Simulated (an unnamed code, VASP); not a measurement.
**Two plane-wave programs on AgCl**

```
CELL_PARAMETERS angstrom
1.86314 -5.55596 0.00000
1.86314 5.55596 0.00000
0.00000 0.00000 3.94205
ATOMIC_POSITIONS crystal
Ag 0.39578 0.60422 0.75000
Ag 0.60422 0.39578 0.25000
Cl 0.86592 0.13408 0.25000
Cl 0.13408 0.86592 0.75000
```

Alike in both runs: task single point; functional PBE; k mesh 8 × 8 × 6; no spin polarisation.

```csv
,VASP,unnamed code
version,VASP 6.6.1,unnamed code
potentials or method,"VASP PAW PBE potentials, release 64 (Ag, Cl)","plane waves, PAW"
plane-wave cutoff (eV),520,420
occupations,"gaussian, width 0.01 eV",fixed
valence electrons in the cell,36,52
```

|  | VASP | unnamed code | unnamed code less VASP |
| --- | --- | --- | --- |
| gap on the k mesh at the Fermi level (eV) | 0.45 | 0.45 | 0.000 |
| pressure (GPa) | 1.6 | 1.7 | +0.14 |
| traceless stress, the component that is largest in VASP (GPa) | -0.12 | -0.09 | +0.024 |
| rms of the force components (eV/Å) | 0.005 | 0.007 | +0.0020 |

Atom by atom the forces differ by 0.002 eV/Å (rms over components). VASP's potentials hold 36 valence electrons a cell and the unnamed code's 52, so a difference there can come from the potentials and not from the codes.

Run times:

|  | VASP | unnamed code |
| --- | --- | --- |
| wall time | not given | 11 s |
| run on | 1 core | 2 threads |
| processor | Intel Xeon Platinum 8488C (Sapphire Rapids) | Arm Neoverse V2 |
| launch command | `mpirun -np 1 vasp_std > vasp.out` | `dft run input.yaml --threads 2 --pin off --max-ram 2764MiB --backend cpu --events-out ev --progress --plain --runs-dir out` |

Each time is that of a single run on a shared host, so it is rough. A run may also have computed things that aren't shown. The unnamed code was a development build. These times show the scale of the cost.
